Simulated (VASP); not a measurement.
# Co12Si24B (a cell with a defect) in VASP: further runs

The runs below take Co12Si24B (a cell with a defect) through single point, with PBE.

All numbers are computed with VASP 6.6.1; they aren't measurements. Logs are shortened: lines on timing, memory, paths and dates and some standing lists are left out, and cuts for length are marked.

**1. The cell of the first run**

The cell holds a defect, 37 atoms: a = 7.581 Å, b = 7.581 Å, c = 11.371 Å, α = 60.00°, β = 60.00°, γ = 60.00°.

**2. Single point, PBE**

The input, INCAR:

```
SYSTEM = Co12Si24B
PREC     = Accurate       ! precision mode
ENCUT    = 520            ! plane-wave cutoff, eV
EDIFF    = 1E-6           ! SCF threshold, eV
ISMEAR   = 1              ! smearing method
SIGMA    = 0.1            ! smearing width, eV
LREAL    = Auto         
LASPH    = .TRUE.         ! aspherical terms in the spheres
NELM     = 120            ! most SCF steps
ALGO     = Normal         ! electronic algorithm
ISIF     = 2              ! what is computed and relaxed
LWAVE    = .FALSE.        ! write WAVECAR
LCHARG   = .FALSE.        ! write CHGCAR
GGA      = PE             ! functional
NBANDS   = 128            ! bands
GGA_COMPAT= .FALSE.
```

The input, KPOINTS:

```
regular mesh
0
G
  1 1 1
  0 0 0
```

The input, POSCAR:

```
Co12Si24B
1.0
    0.0000000000      5.3602887400      5.3602887400
    5.3602887400      0.0000000000      5.3602887400
    8.0404331200      8.0404331200      0.0000000000
Co Si B
12 24 1
Direct
   -0.0081017091      0.0157054040      0.0008548669
   -0.0000818986      0.0035046620      0.3379224675
    0.0308181160     -0.0151866819      0.6641940702
   -0.0133607541      0.5166819614      0.0042916220
    0.0034805028      0.5073569041      0.3330941829
    0.0089808595      0.4876806319      0.6724536999
    0.4779012147      0.0134896651      0.0170224039
    0.5052170940      0.0044082513      0.3342066851
    0.5096162040     -0.0136102743      0.6624328467
    0.4977245871      0.5196653828      0.0025975591
    0.5007910264      0.5032138437      0.3376251577
    0.5136305400      0.4790467687      0.6679274512
    0.3820234505      0.3756204372      0.2525912435
    0.1023390766      0.1444263616      0.0895333609
    0.3770619640      0.3615926481      0.5816120761
    0.1319450377      0.1310667268      0.4155610090
    0.3529185818      0.4027733588      0.9372033058
    0.1331584052      0.1245555104      0.7537927882
    0.3746995913      0.8726070977      0.2616775699
    0.1130587417      0.6488291338      0.0852825326
    0.3973528486      0.8506239535      0.5807210794
    0.1275866904      0.6283686688      0.4179231952
    0.3729600395      0.8912500299      0.9155559645
    0.1301395380      0.6222102319      0.7552833796
    0.8753738329      0.3790041169      0.2532984815
    0.6197905861      0.1412477082      0.0870810676
    0.9024640714      0.3628586247      0.5813726612
    0.6246404182      0.1305360651      0.4167677226
    0.8754393145      0.3807780885      0.9201650445
    0.6937345506      0.1277452640      0.6800465122
    0.8775928365      0.8804281316      0.2507981809
    0.6143355628      0.6455058986      0.0892098708
    0.8953593235      0.8460520916      0.5815844035
    0.6282974040      0.6299540312      0.4171401528
    0.8776691384      0.8836982912      0.9162763859
    0.6287602522      0.6242881050      0.7525856393
    0.4768002479      0.2096015820      0.8343122690
```

Potentials or basis: VASP PAW PBE potentials, release 64 (Co, Si, B).

Started as:

```
$ cat potpaw_PBE.64/Co/POTCAR potpaw_PBE.64/Si/POTCAR potpaw_PBE.64/B/POTCAR > POTCAR
$ mpirun -np 1 vasp_gam > vasp.out
```

OUTCAR:

```text
SYSTEM = Co12Si24B
   PREC = Accurate
   ENCUT = 520
   EDIFF = 1E-6
   ISMEAR = 1
   LREAL = Auto
   LASPH = .TRUE.
   NELM = 120
   ISIF = 2
   GGA = PE

 ion  position               nearest neighbor table
   1  0.992  0.016  0.001-  29 2.26  20 2.27  18 2.30  26 2.30  14 2.31  35 2.31  31 2.32  23 2.36

   2  1.000  0.004  0.338-  33 2.27  14 2.31  19 2.32  22 2.32  28 2.32  25 2.32  31 2.33  16 2.33

   3  0.031  0.985  0.664-  30 2.17  24 2.25  21 2.27  16 2.31  18 2.34  27 2.34  35 2.35  33 2.46

   4  0.987  0.517  0.004-  35 2.27  17 2.28  14 2.30  32 2.30  29 2.31  25 2.31  24 2.32  20 2.35

   5  0.003  0.507  0.333-  20 2.30  22 2.30  31 2.31  27 2.31  34 2.32  25 2.33  16 2.33  13 2.34

   6  0.009  0.488  0.672-  33 2.22  18 2.25  27 2.28  15 2.28  29 2.30  24 2.35  36 2.35  22 2.36
[... 43 lines left out ...]
  28  0.625  0.131  0.417-   9 2.29   8 2.29  11 2.31   2 2.32  15 2.57  13 2.62  31 2.68  25 2.68
                            21 2.73  33 2.78
  29  0.875  0.381  0.920-   1 2.26   6 2.30   4 2.31  10 2.34  14 2.58  26 2.66  24 2.66  36 2.67
                            18 2.71  32 2.78
  30  0.694  0.128  0.680-  37 1.83   3 2.17   9 2.26  12 2.27  33 2.36  27 2.45  15 2.57  35 2.96
                            23 3.06
  31  0.878  0.880  0.251-   8 2.30   5 2.31   1 2.32   2 2.33  20 2.57  14 2.62  28 2.68  34 2.68
                            22 2.68  26 2.70
  32  0.614  0.646  0.089-   7 2.28   4 2.30  10 2.31  11 2.31  19 2.61  35 2.69  23 2.69  13 2.70
                            25 2.72  29 2.78
  33  0.895  0.846  0.582-   6 2.22   2 2.27  30 2.36   9 2.39   3 2.46  22 2.48  36 2.62  24 2.66
                            28 2.78  16 2.80
  34  0.628  0.630  0.417-  11 2.31   8 2.32   5 2.32  12 2.33  21 2.50  19 2.61  25 2.66  31 2.68
                            15 2.79  27 2.79
  35  0.878  0.884  0.916-   4 2.27   1 2.31   3 2.35   7 2.48  20 2.62  18 2.66  32 2.69  24 2.70
                            26 2.75  30 2.96
  36  0.629  0.624  0.753-   9 2.24  10 2.33   6 2.35  12 2.40  33 2.62  21 2.63  29 2.67  17 2.68
                            23 2.74  27 2.78
  37  0.477  0.210  0.834-  30 1.83   7 1.86  17 1.91  12 2.00  23 2.50

  LATTYP: Found a face centered orthorhombic cell.
 ALAT       =     7.5805930343
 B/A-ratio  =     1.7320508076
 C/A-ratio  =     2.4494897458

  Lattice vectors:

 A1 = (   8.0404331200,   8.0404331200,   0.0000000000)
 A2 = (   2.6801443800,   8.0404331200,  -5.3602887400)
 A3 = (   0.0000000000,   5.3602887400,   5.3602887400)

Analysis of symmetry for initial positions (statically):
=====================================================================
 Subroutine PRICEL returns:
 Original cell was already a primitive cell.

 Routine SETGRP: Setting up the symmetry group for a
 face centered orthorhombic supercell.

 Subroutine GETGRP returns: Found  1 space group operations
 (whereof  1 operations were pure point group operations)
 out of a pool of  8 trial point group operations.

The static configuration has the point symmetry C_1 .

Analysis of symmetry for dynamics (positions and initial velocities):
=====================================================================
 Subroutine PRICEL returns:
 Original cell was already a primitive cell.

 Routine SETGRP: Setting up the symmetry group for a
 face centered orthorhombic supercell.

 Subroutine GETGRP returns: Found  1 space group operations
 (whereof  1 operations were pure point group operations)
 out of a pool of  8 trial point group operations.

The dynamic configuration has the point symmetry C_1 .

 Subroutine INISYM returns: Found  1 space group operations
 (whereof  1 operations are pure point group operations),
 and found     1 'primitive' translations

----------------------------------------------------------------------------------------

                                     Primitive cell

  volume of cell :     462.0466

  direct lattice vectors                    reciprocal lattice vectors
     0.000000000  5.360288740  5.360288740    -0.093278557  0.093278557  0.093278557
     5.360288740  0.000000000  5.360288740     0.093278557 -0.093278557  0.093278557
     8.040433120  8.040433120  0.000000000     0.062185705  0.062185705 -0.062185705

  length of vectors
     7.580593034  7.580593034 11.370889566     0.161563200  0.161563200  0.107708800

  position of ions in fractional coordinates (direct lattice)
     0.991898291  0.015705404  0.000854867
     0.999918101  0.003504662  0.337922468
     0.030818116  0.984813318  0.664194070
     0.986639246  0.516681961  0.004291622
     0.003480503  0.507356904  0.333094183
     0.008980859  0.487680632  0.672453700
[... 29 lines left out ...]
     0.628760252  0.624288105  0.752585639
     0.476800248  0.209601582  0.834312269

  ion indices of the primitive-cell ions
   primitive index   ion index
                 1           1
                 2           2
                 3           3
                 4           4
                 5           5
                 6           6
[... 29 lines left out ...]
                36          36
                37          37

----------------------------------------------------------------------------------------

 KPOINTS: regular mesh

Automatic generation of k-mesh.
 Grid dimensions read from file:
 generate k-points for:    1    1    1

 Generating k-lattice:

  Cartesian coordinates                     Fractional coordinates (reciprocal lattice)
    -0.093278557  0.093278557  0.093278557     1.000000000  0.000000000  0.000000000
     0.093278557 -0.093278557  0.093278557     0.000000000  1.000000000  0.000000000
     0.062185705  0.062185705 -0.062185705     0.000000000  0.000000000  1.000000000

  Length of vectors
     0.161563200  0.161563200  0.107708800

  Shift w.r.t. Gamma in fractional coordinates (k-lattice)
     0.000000000  0.000000000  0.000000000

 Subroutine IBZKPT returns following result:
 ===========================================

 Found      1 irreducible k-points:

 Following reciprocal coordinates:
            Coordinates               Weight
  0.000000  0.000000  0.000000      1.000000
   k-points           NKPTS =      1   k-points in BZ     NKDIM =      1   number of bands    NBANDS=    128
   number of dos      NEDOS =    301   number of ions     NIONS =     37
   total plane-waves  NPLWV = 282240
   dimension x,y,z NGX =    56 NGY =   56 NGZ =   90
   dimension x,y,z NGXF=   112 NGYF=  112 NGZF=  180
   ions per type =              12  24   1
   NGX,Y,Z   is equivalent  to a cutoff of  12.28, 12.28, 13.16 a.u.
   NGXF,Y,Z  is equivalent  to a cutoff of  24.56, 24.56, 26.32 a.u.
 SYSTEM =  Co12Si24B
   PREC   = accura    normal or accurate (medium, high low for compatibility)
   ISTART =      0    job   : 0-new  1-cont  2-samecut
   ICHARG =      2    charge: 1-file 2-atom 10-const
   ISPIN  =      1    spin polarized calculation?
   LNONCOLLINEAR =      F non collinear calculations
   LSORBIT =      F    spin-orbit coupling
   LASPH  =      T    aspherical Exc in radial PAW
   ENCUT  =  520.0 eV  38.22 Ry    6.18 a.u.  14.09 14.09 21.14*2*pi/ulx,y,z
   NELM   =    120;   NELMIN=  2; NELMDL= -5     # of ELM steps
   EDIFF  = 0.1E-05   stopping-criterion for ELM
   LREAL  =      T    real-space projection
   EDIFFG = 0.1E-04   stopping-criterion for IOM
   NSW    =      0    number of steps for IOM
   IBRION =     -1    ionic relax: 0-MD 1-quasi-New 2-CG
   NFREE  =      0    steps in history (QN), initial steepest desc. (CG)
   ISIF   =      2    stress and relaxation
   ISYM   =      2    0-nonsym 1-usesym 2-fastsym
   POTIM  = 0.5000    time-step for ionic-motion
   TEBEG  =    0.0;   TEEND  =   0.0 temperature during run
   PSTRESS=    0.0 pullay stress
   NELECT =     207.0000    total number of electrons
   NUPDOWN=      -1.0000    fix difference up-down
   EMIN   =  10.00;   EMAX   =-10.00  energy-range for DOS
   EFERMI =   0.00;   METHOD = LEGACY
   ISMEAR =     1;   SIGMA  =   0.10  broadening in eV -4-tet -1-fermi 0-gaus
   EFERMI_NEDOS =   21; number of points for ismear=-14 and -15
   IALGO  =     38    algorithm
   IMIX   =      4    mixing-type and parameters
     AMIX     =   0.40;   BMIX     =  1.00
     AMIX_MAG =   1.60;   BMIX_MAG =  1.00
  volume/ion in A,a.u.               =      12.49        84.27
  Fermi-wavevector in a.u.,A,eV,Ry     =   1.252669  2.367201 21.349986  1.569180
  Thomas-Fermi vector in A             =   2.386558
   LORBIT       =      0    0 simple, 1 ext, 2 COOP (PROOUT), +10 PAW based schemes
   GGA     = PE    functional components
   LHFCALC =     F    Hartree Fock is set to
   AEXX    =    0.0000 exact exchange contribution
   IVDW    =     0    specifies the selected vdW correction
   LEPSILON=     F    determine dielectric tensor
   LRPA    =     F    only Hartree local field effects (RPA)
 non-spin polarized calculation
 Methfessel and Paxton  Order N= 1 SIGMA  =   0.10
  energy-cutoff  :      520.00
  volume of cell :      462.05
 maximum number of plane-waves:      6237
   NGX = 29   NGY = 29   NGZ = 43

 number of electron     207.0000011 magnetization

 Free energy of the ion-electron system (eV)
  ---------------------------------------------------
  ext. energy  EPLUGINS =         0.00000000
  ---------------------------------------------------
  free energy    TOTEN  =      -232.44072924 eV

  energy without entropy =     -232.41904663  energy(sigma->0) =     -232.43350171

 E-fermi :  10.5083     XC(G=0): -11.7937

 val. band max:       10.3104080374   @ k =   0.0000   0.0000   0.0000
 cond. band min:      10.5086735151   @ k =   0.0000   0.0000   0.0000
 fundamental gap:      0.1982654778
 Fermi energy:        10.5083408414

 k-point     1 :       0.0000    0.0000    0.0000
  band No.  band energies     occupation
      1      -3.0996      2.00000
      2      -1.5502      2.00000
      3      -1.4399      2.00000
      4      -0.2060      2.00000
      5       0.0459      2.00000
      6       0.1765      2.00000
[... 107 lines left out ...]
    114      12.1649     -0.00000
    115      12.4870     -0.00000
 [bands above 115 left out]

------------------------ aborting loop because EDIFF is reached ----------------------------------------

  FORCE on cell =-STRESS in cart. coord.  units (eV):
  Direction    XX          YY          ZZ          XY          YZ          ZX
  --------------------------------------------------------------------------------------
  -------------------------------------------------------------------------------------
  Total       23.4652119      1.9525171      7.2653379      2.4785903     -6.5138302      0.6607775
  in kB       81.3671782      6.7704825     25.1930408      8.5946761    -22.5871382      2.2912898
  external PRESSURE =      37.7769005 kB  Pullay stress =       0.0000000 kB

 VOLUME and BASIS-vectors are now :
 -----------------------------------------------------------------------------
  energy-cutoff  :      520.00
  volume of cell :      462.05
      direct lattice vectors                 reciprocal lattice vectors
     0.000000000  5.360288740  5.360288740    -0.093278557  0.093278557  0.093278557
     5.360288740  0.000000000  5.360288740     0.093278557 -0.093278557  0.093278557
     8.040433120  8.040433120  0.000000000     0.062185705  0.062185705 -0.062185705

 POSITION                                       TOTAL-FORCE (eV/Angst)
 -----------------------------------------------------------------------------------
      0.09106      5.32373      5.40105        -0.010644      0.014811      0.008598
      2.73583      8.07689      5.37864         0.020730      0.003966     -0.002430
     10.61929      5.50560      5.44408        -0.026969      0.000505      0.010882
      2.80407      5.32318      8.05824         0.004647      0.009230     -0.006508
      5.39780      2.69688      2.73824         0.004810      0.007036     -0.002867
      8.02093      5.45496      2.66225        -0.003825     -0.007230      0.007509
[... 29 lines left out ...]
      9.39748      9.42145      6.71670         0.009885     -0.013428     -0.010447
      7.83176      9.26402      3.67931        -0.015923     -0.062130     -0.021587
 -----------------------------------------------------------------------------------
    total drift:                                0.000789      0.007127     -0.007343

  FREE ENERGIE OF THE ION-ELECTRON SYSTEM (eV)
  ---------------------------------------------------
  free  energy   TOTEN  =      -232.4407292450 eV

  energy  without entropy=     -232.4190466261  energy(sigma->0) =     -232.43350171
```

Wall time 8.7 min (1 thread of Intel Xeon 8259CL, shared host); peak memory 0.59 GiB.

What came out:

- Free energy: -232.4407 eV
- Pressure: 3.8 GPa
- Largest force: 0.088 eV/Å
- Band gap on the k mesh: zero (an odd number of electrons rules out a gap without spin polarisation)

Forces on the atoms (eV/Å):
```
Co  -0.011  0.015  0.009
Co   0.021  0.004 -0.002
Co  -0.027  0.001  0.011
Co   0.005  0.009 -0.007
Co   0.005  0.007 -0.003
Co  -0.004 -0.007  0.008
Co  -0.025  0.081 -0.024
Co   0.013  0.014 -0.019
Co  -0.007 -0.032 -0.016
Co  -0.006 -0.001  0.004
Co   0.007 -0.008  0.004
Co   0.008 -0.032  0.030
Si  -0.015 -0.012 -0.013
Si   0.001  0.009  0.003
Si  -0.018  0.019  0.003
Si   0.010  0.010  0.027
Si   0.002 -0.002  0.045
Si   0.010 -0.001 -0.010
Si  -0.013 -0.016 -0.020
Si   0.004 -0.001  0.013
Si   0.004  0.017 -0.006
Si  -0.001  0.006  0.026
Si  -0.017 -0.004  0.000
Si   0.008 -0.003  0.000
Si  -0.008 -0.010 -0.036
Si   0.011 -0.001  0.019
Si  -0.013  0.004 -0.016
Si   0.022  0.008  0.030
Si  -0.006 -0.006 -0.017
Si   0.023  0.017 -0.023
Si  -0.008 -0.017 -0.013
Si  -0.002  0.000  0.012
Si   0.018  0.010  0.006
Si   0.009  0.011  0.015
Si   0.005 -0.012 -0.009
Si   0.010 -0.013 -0.010
B   -0.016 -0.062 -0.022
```

Levels at points of the mesh, in eV from the Fermi level:
```
           k point  band 100  band 101  band 102  band 103  band 104  band 105  band 106  band 107
(0.00, 0.00, 0.00)     -0.87     -0.68     -0.55     -0.20      0.00      0.21      0.33      0.86
```

Caveat: the k points lie up to 1.02 Å⁻¹ apart, too coarse for converged energies and pressures of a metal; the run has no spin polarisation. Spin polarisation is off, so any magnetic state and its effect on volume and gap are missing.

[end of part 1 of 2]

The gap in the log of VASP goes by the Fermi energy; the results here count the filled bands.